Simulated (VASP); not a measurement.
# Si2B3 (P1) in VASP: further runs

The runs below take Si2B3 through single point, with PBE.

Program: VASP 6.6.1. These are calculated values, not measurements. Logs are shortened: lines on timing, memory, paths and dates and some standing lists are left out, and cuts for length are marked.

### 1 The cell of the first run

The typed cell holds 5 atoms: a = 3.166 Å, b = 3.324 Å, c = 5.621 Å, α = 97.68°, β = 92.11°, γ = 114.15°.

### 2 Single point, PBE

Contents of INCAR:

```
ALGO     = Normal         # electronic algorithm
EDIFF    = 1E-6           # SCF threshold, eV
ENCUT    = 500            # plane-wave cutoff, eV
GGA      = PE             # functional
GGA_COMPAT= False        
ISIF     = 2              # what is computed and relaxed
ISMEAR   = 0              # smearing method
LASPH    = True           # aspherical terms in the spheres
LCHARG   = False          # write CHGCAR
LREAL    = False          # projectors in reciprocal space
LWAVE    = False          # write WAVECAR
NBANDS   = 16             # bands
NELM     = 120            # most SCF steps
PREC     = Accurate       # precision mode
SIGMA    = 0.1            # smearing width, eV
```

Contents of KPOINTS:

```
k-points
0
Gamma
  10 10 6
```

Contents of POSCAR:

```
Si2B3
1.0
    3.1657483580      0.0180839337      0.0009828961
   -1.3772669976      3.0254419005     -0.0068920110
   -0.2038677613     -0.9055776219      5.5437607493
Si B
2 3
Direct
    0.0332767748      0.1433331316      0.3320907828
    0.9178782234      0.7608333460      0.7881562819
    0.2449022446      0.4137461743      0.9503111095
    0.7834257304      0.5149767483      0.1184186551
    0.6895170369      0.5051106202      0.4360221306
```

Potentials or basis: VASP PAW PBE potentials, release 64 (Si, B).

The run is started by

```bash
cat potpaw_PBE.64/Si/POTCAR potpaw_PBE.64/B/POTCAR > POTCAR
mpirun -np 1 vasp_std > vasp.out
```

OUTCAR:

```text
EDIFF = 1E-6
   ENCUT = 500
   GGA = PE
   ISIF = 2
   ISMEAR = 0
   LASPH = True
   LREAL = False
   NELM = 120
   PREC = Accurate

 ion  position               nearest neighbor table
   1  0.033  0.143  0.332-   5 1.94   5 1.98   4 2.08   5 2.13   4 2.17   3 2.45   4 2.61   2 2.98
                             2 3.10
   2  0.918  0.761  0.788-   5 2.03   3 2.04   3 2.10   4 2.12   3 2.26   1 2.98   1 3.10
   3  0.245  0.414  0.950-   4 1.80   4 1.89   2 2.04   2 2.10   2 2.26   1 2.45
   4  0.783  0.515  0.118-   3 1.80   5 1.82   3 1.89   1 2.08   2 2.12   1 2.17   1 2.61
   5  0.690  0.505  0.436-   4 1.82   1 1.94   1 1.98   2 2.03   1 2.13

  LATTYP: Found a triclinic cell.
 ALAT       =     3.5301203942
 B/A-ratio  =     0.8967966550
 C/A-ratio  =     1.5922787027
 COS(alpha) =     0.0368828547
 COS(beta)  =     0.1589269862
 COS(gamma) =     0.5115507482

  Lattice vectors:

 A1 = (   1.7884813604,   3.0435258342,  -0.0059091149)
 A2 = (   3.1657483580,   0.0180839337,   0.0009828961)
 A3 = (   0.2038677613,   0.9055776219,  -5.5437607493)

Analysis of symmetry for initial positions (statically):
=====================================================================
 Subroutine PRICEL returns:
 Original cell was already a primitive cell.

 Routine SETGRP: Setting up the symmetry group for a
 triclinic supercell.

 Subroutine GETGRP returns: Found  1 space group operations
 (whereof  1 operations were pure point group operations)
 out of a pool of  2 trial point group operations.

The static configuration has the point symmetry C_1 .

Analysis of symmetry for dynamics (positions and initial velocities):
=====================================================================
 Subroutine PRICEL returns:
 Original cell was already a primitive cell.

 Routine SETGRP: Setting up the symmetry group for a
 triclinic supercell.

 Subroutine GETGRP returns: Found  1 space group operations
 (whereof  1 operations were pure point group operations)
 out of a pool of  2 trial point group operations.

The dynamic configuration has the point symmetry C_1 .

 Subroutine INISYM returns: Found  1 space group operations
 (whereof  1 operations are pure point group operations),
 and found     1 'primitive' translations

----------------------------------------------------------------------------------------

                                     Primitive cell

  volume of cell :      53.2171

  direct lattice vectors                    reciprocal lattice vectors
     3.165748358  0.018083934  0.000982896     0.315050478  0.143499708  0.035026540
    -1.377266998  3.025441901 -0.006892011    -0.001900574  0.329787593  0.053801167
    -0.203867761 -0.905577622  5.543760749    -0.000058221  0.000384550  0.180443640

  length of vectors
     3.165800161  3.324185701  5.620935522     0.347959521  0.334152711  0.180444059

  position of ions in fractional coordinates (direct lattice)
     0.033276775  0.143333132  0.332090783
     0.917878223  0.760833346  0.788156282
     0.244902245  0.413746174  0.950311109
     0.783425730  0.514976748  0.118418655
     0.689517037  0.505110620  0.436022131

  ion indices of the primitive-cell ions
   primitive index   ion index
                 1           1
                 2           2
                 3           3
                 4           4
                 5           5

----------------------------------------------------------------------------------------

 KPOINTS: k-points

Automatic generation of k-mesh.
 Grid dimensions read from file:
 generate k-points for:   10   10    6

 Generating k-lattice:

  Cartesian coordinates                     Fractional coordinates (reciprocal lattice)
     0.031505048  0.014349971  0.003502654     0.100000000  0.000000000 -0.000000000
    -0.000190057  0.032978759  0.005380117    -0.000000000  0.100000000  0.000000000
    -0.000009703  0.000064092  0.030073940     0.000000000  0.000000000  0.166666667

  Length of vectors
     0.034795952  0.033415271  0.030074010

  Shift w.r.t. Gamma in fractional coordinates (k-lattice)
     0.000000000  0.000000000  0.000000000

 Subroutine IBZKPT returns following result:
 ===========================================

 Found    304 irreducible k-points:

 Following reciprocal coordinates:
            Coordinates               Weight
  0.000000  0.000000  0.000000      1.000000
  0.100000 -0.000000 -0.000000      2.000000
  0.200000 -0.000000 -0.000000      2.000000
  0.300000 -0.000000 -0.000000      2.000000
  0.400000 -0.000000 -0.000000      2.000000
  0.500000 -0.000000 -0.000000      1.000000
[... 16 lines left out ...]
 -0.400000  0.200000  0.000000      2.000000
 -0.300000  0.200000 -0.000000      2.000000
 [... further k-points ...]
   k-points           NKPTS =    304   k-points in BZ     NKDIM =    304   number of bands    NBANDS=     16
   number of dos      NEDOS =    301   number of ions     NIONS =      5
   total plane-waves  NPLWV =  24192
   dimension x,y,z NGX =    24 NGY =   24 NGZ =   42
   dimension x,y,z NGXF=    48 NGYF=   48 NGZF=   84
   ions per type =               2   3
   NGX,Y,Z   is equivalent  to a cutoff of  12.60, 12.00, 12.42 a.u.
   NGXF,Y,Z  is equivalent  to a cutoff of  25.21, 24.01, 24.84 a.u.
 SYSTEM =  unknown system
   PREC   = accura    normal or accurate (medium, high low for compatibility)
   ISTART =      0    job   : 0-new  1-cont  2-samecut
   ICHARG =      2    charge: 1-file 2-atom 10-const
   ISPIN  =      1    spin polarized calculation?
   LNONCOLLINEAR =      F non collinear calculations
   LSORBIT =      F    spin-orbit coupling
   LASPH  =      T    aspherical Exc in radial PAW
   ENCUT  =  500.0 eV  36.75 Ry    6.06 a.u.   5.77  6.06 10.25*2*pi/ulx,y,z
   NELM   =    120;   NELMIN=  2; NELMDL= -5     # of ELM steps
   EDIFF  = 0.1E-05   stopping-criterion for ELM
   LREAL  =      F    real-space projection
[... 7 lines left out ...]
   TEBEG  =    0.0;   TEEND  =   0.0 temperature during run
   PSTRESS=    0.0 pullay stress
   NELECT =      17.0000    total number of electrons
   NUPDOWN=      -1.0000    fix difference up-down
   EMIN   =  10.00;   EMAX   =-10.00  energy-range for DOS
   EFERMI =   0.00;   METHOD = LEGACY
   ISMEAR =     0;   SIGMA  =   0.10  broadening in eV -4-tet -1-fermi 0-gaus
   EFERMI_NEDOS =   21; number of points for ismear=-14 and -15
   IALGO  =     38    algorithm
   IMIX   =      4    mixing-type and parameters
     AMIX     =   0.40;   BMIX     =  1.00
     AMIX_MAG =   1.60;   BMIX_MAG =  1.00
  volume/ion in A,a.u.               =      10.64        71.83
  Fermi-wavevector in a.u.,A,eV,Ry     =   1.119113  2.114817 17.040128  1.252414
  Thomas-Fermi vector in A             =   2.255750
   LORBIT       =      0    0 simple, 1 ext, 2 COOP (PROOUT), +10 PAW based schemes
   GGA     = PE    functional components
   LHFCALC =     F    Hartree Fock is set to
   AEXX    =    0.0000 exact exchange contribution
   IVDW    =     0    specifies the selected vdW correction
   LEPSILON=     F    determine dielectric tensor
   LRPA    =     F    only Hartree local field effects (RPA)
 non-spin polarized calculation
 Gauss-broadening in eV      SIGMA  =   0.10
  energy-cutoff  :      500.00
  volume of cell :       53.22
 maximum number of plane-waves:      1368
   NGX = 11   NGY = 13   NGZ = 21

 number of electron      17.0000000 magnetization

 Free energy of the ion-electron system (eV)
  ---------------------------------------------------
  ext. energy  EPLUGINS =         0.00000000
  ---------------------------------------------------
  free energy    TOTEN  =       -29.12513394 eV

  energy without entropy =      -29.12124284  energy(sigma->0) =      -29.12318839

 E-fermi :   7.7108     XC(G=0): -11.0618

 val. band max:        7.6927392961   @ k =   0.2000  -0.3000   0.3333
 cond. band min:       7.7281935903   @ k =  -0.4000   0.2000   0.0000
 fundamental gap:      0.0354542942
 Fermi energy:         7.7108124204

 k-point     1 :       0.0000    0.0000    0.0000
  band No.  band energies     occupation
      1      -7.0410      2.00000
      2      -3.3811      2.00000
      3      -1.5528      2.00000
      4       4.9074      2.00000
      5       5.2460      2.00000
      6       6.4788      2.00000
[... 8 lines left out ...]
     15      13.4786      0.00000
     16      14.4765      0.00000

 k-point     2 :       0.1000   -0.0000   -0.0000
  band No.  band energies     occupation
      1      -6.8914      2.00000
      2      -3.2497      2.00000
      3      -1.3993      2.00000
      4       4.1057      2.00000
      5       4.9037      2.00000
      6       6.1526      2.00000
[... 8 lines left out ...]
     15      13.5415      0.00000
     16      14.7418      0.00000

 k-point     3 :       0.2000   -0.0000   -0.0000
  band No.  band energies     occupation
      1      -6.4470      2.00000
      2      -2.8607      2.00000
      3      -0.9481      2.00000
      4       2.3501      2.00000
      5       4.3469      2.00000
      6       5.1579      2.00000
[... 8 lines left out ...]
     15      14.4525      0.00000
     16      14.6965      0.00000

 k-point     4 :       0.3000   -0.0000   -0.0000
  band No.  band energies     occupation
      1      -5.7265      2.00000
      2      -2.2428      2.00000
      3      -0.2380      2.00000
      4       0.5000      2.00000
      5       3.3415      2.00000
      6       4.2470      2.00000
[... 8 lines left out ...]
     15      14.6381      0.00000
     16      15.4675      0.00000
[... 324 lines left out ...]
 k-point    22 :       0.5000    0.2000    0.0000
  band No.  band energies     occupation
      1      -4.1697      2.00000
      2      -1.4778      2.00000
      3      -0.5819      2.00000
      4       0.9488      2.00000
      5       1.3673      2.00000
      6       2.4040      2.00000
[... 8 lines left out ...]
     15      14.9094      0.00000
     16      15.5307      0.00000

 k-point    23 :      -0.4000    0.2000    0.0000
  band No.  band energies     occupation
      1      -5.1004      2.00000
      2      -1.6016      2.00000
      3       0.1073      2.00000
      4       0.2869      2.00000
      5       2.2667      2.00000
      6       3.2879      2.00000
[... 8 lines left out ...]
     15      14.4978      0.00000
     16      15.2655      0.00000

 k-point    24 :      -0.3000    0.2000   -0.0000
  band No.  band energies     occupation
      1      -5.8642      2.00000
      2      -2.2678      2.00000
      3      -0.4445      2.00000
      4       1.5147      2.00000
      5       3.4917      2.00000
      6       4.4205      2.00000
[... 8 lines left out ...]
     15      14.3240      0.00000
     16      14.9977      0.00000

 [... further k-points ...]

------------------------ aborting loop because EDIFF is reached ----------------------------------------

  FORCE on cell =-STRESS in cart. coord.  units (eV):
  Direction    XX          YY          ZZ          XY          YZ          ZX
  --------------------------------------------------------------------------------------
  -------------------------------------------------------------------------------------
  Total       -0.0108629     -0.0314155     -0.0296233      0.0064093      0.0045127     -0.0060550
  in kB       -0.3270438     -0.9458086     -0.8918525      0.1929598      0.1358605     -0.1822956
  external PRESSURE =      -0.7215683 kB  Pullay stress =       0.0000000 kB

 VOLUME and BASIS-vectors are now :
 -----------------------------------------------------------------------------
  energy-cutoff  :      500.00
  volume of cell :       53.22
      direct lattice vectors                 reciprocal lattice vectors
     3.165748358  0.018083934  0.000982896     0.315050478  0.143499708  0.035026540
    -1.377266998  3.025441901 -0.006892011    -0.001900574  0.329787593  0.053801167
    -0.203867761 -0.905577622  5.543760749    -0.000058221  0.000384550  0.180443640

 POSITION                                       TOTAL-FORCE (eV/Angst)
 -----------------------------------------------------------------------------------
     -0.15976      0.13351      1.84008        -0.003180      0.000760     -0.001458
      1.69722      1.60472      4.36501        -0.000349     -0.007983      0.002662
      0.01172      0.39561      5.26569        -0.001055      0.002803     -0.006066
      1.74673      1.46496      0.65371         0.002004      0.003182     -0.002070
      1.39827      1.14580      2.41440         0.002579      0.001238      0.006931
 -----------------------------------------------------------------------------------
    total drift:                               -0.000010      0.000018     -0.000049

  FREE ENERGIE OF THE ION-ELECTRON SYSTEM (eV)
  ---------------------------------------------------
  free  energy   TOTEN  =       -29.1251339353 eV

  energy  without entropy=      -29.1212428420  energy(sigma->0) =      -29.12318839
```

Wall time 62 s (1 thread of Intel Xeon 6975P-C (Granite Rapids), shared host); peak memory 0.31 GiB.

What came out:

```
Free energy            : -29.1251 eV
Pressure               : -0.1 GPa
Largest force          : 0.008 eV/Å
Band gap on the k mesh : zero (an odd number of electrons rules out a gap without spin polarisation)
```

Forces in eV/Å, atoms in the order of the input:
```
Si  -0.003  0.001 -0.001
Si   0.000 -0.008  0.003
B   -0.001  0.003 -0.006
B    0.002  0.003 -0.002
B    0.003  0.001  0.007
```

Caveat: an odd number of electrons without spin polarisation forces a metal; a magnetic or distorted state may lie lower.

### 3 Single point, PBE

Contents of INCAR:

```
SYSTEM = Si2B3
PREC     = Accurate       ! precision mode
ENCUT    = 500            ! plane-wave cutoff, eV
EDIFF    = 1E-6           ! SCF threshold, eV
ISMEAR   = 0              ! smearing method
SIGMA    = 0.1            ! smearing width, eV
LREAL    = .FALSE.        ! projectors in reciprocal space
LASPH    = .TRUE.         ! aspherical terms in the spheres
NELM     = 120            ! most SCF steps
ALGO     = Normal         ! electronic algorithm
ISIF     = 2              ! what is computed and relaxed
LWAVE    = .FALSE.        ! write WAVECAR
LCHARG   = .FALSE.        ! write CHGCAR
GGA      = PE             ! functional
NBANDS   = 16             ! bands
GGA_COMPAT= .FALSE.
```

Contents of KPOINTS:

```
regular mesh
0
G
  6 6 4
  0 0 0
```

Contents of POSCAR:

```
Si2B3
1.0
    3.1624208930     -0.0206840467      0.0017022090
   -1.3733210283      3.0315529881      0.0081136164
   -0.2092168408     -0.9043009720      5.5604857542
Si B
2 3
Direct
    0.0339231774      0.1439052501      0.3314175215
    0.9161893730      0.7600597076      0.7870706622
    0.2427913214      0.4145449911      0.9508400631
    0.7825264811      0.5143416360      0.1189978631
    0.6935696572      0.5051484355      0.4366728500
```

Potentials or basis: VASP PAW PBE potentials, release 64 (Si, B).

The run is started by

```bash
cat potpaw_PBE.64/Si/POTCAR potpaw_PBE.64/B/POTCAR > POTCAR
mpirun -np 1 vasp_std > vasp.out
```

It took 37 s on 1 thread of Intel Xeon 8481C, shared host; peak memory 0.19 GiB.

It converged, with:

```
Free energy            : -29.1117 eV
Pressure               : -0.1 GPa
Largest force          : 0.020 eV/Å
Band gap on the k mesh : zero (an odd number of electrons rules out a gap without spin polarisation)
```

Forces in eV/Å, atoms in the order of the input:
```
Si   0.004  0.006 -0.005
Si  -0.016 -0.006  0.010
B    0.002 -0.001 -0.011
B    0.006  0.004  0.008
B    0.005 -0.002 -0.002
```

Levels at points of the mesh, in eV from the Fermi level:
```csv
k point,band 4,band 5,band 6,band 7,band 8,band 9,band 10,band 11,band 12,band 13
"(0.00, 0.00, 0.00)",-2.82,-2.49,-1.23,-0.38,-0.12,1.14,2.33,3.64,4.19,4.63
"(0.50, 0.00, 0.00)",-7.07,-5.93,-4.53,-3.83,-2.14,0.22,1.51,3.06,3.77,5.50
"(0.00, 0.50, 0.00)",-7.85,-5.45,-4.23,-3.76,-1.03,0.47,2.07,3.03,4.20,5.55
"(0.50, 0.50, 0.00)",-6.53,-6.13,-4.58,-4.28,-3.25,-1.49,1.07,3.08,4.23,5.48
"(0.00, 0.00, 0.50)",-4.75,-2.88,-2.31,-0.70,-0.40,0.76,2.96,3.74,4.35,5.24
"(0.50, 0.00, 0.50)",-7.80,-4.44,-3.94,-2.51,-2.15,-0.35,0.45,1.40,3.08,4.72
"(0.00, 0.50, 0.50)",-8.12,-4.74,-3.59,-2.65,-1.73,-0.67,1.93,2.72,3.02,5.95
"(0.50, 0.50, 0.50)",-7.78,-4.65,-3.99,-3.56,-1.99,-1.65,0.72,1.22,2.89,3.73
```

Caveat: the k points lie up to 0.37 Å⁻¹ apart, too coarse for converged energies and pressures of a metal; an odd number of electrons without spin polarisation forces a metal; a magnetic or distorted state may lie lower.

(Part 1 of 2 ends here.)

The gap in the log of VASP goes by the Fermi energy; the results here count the filled bands.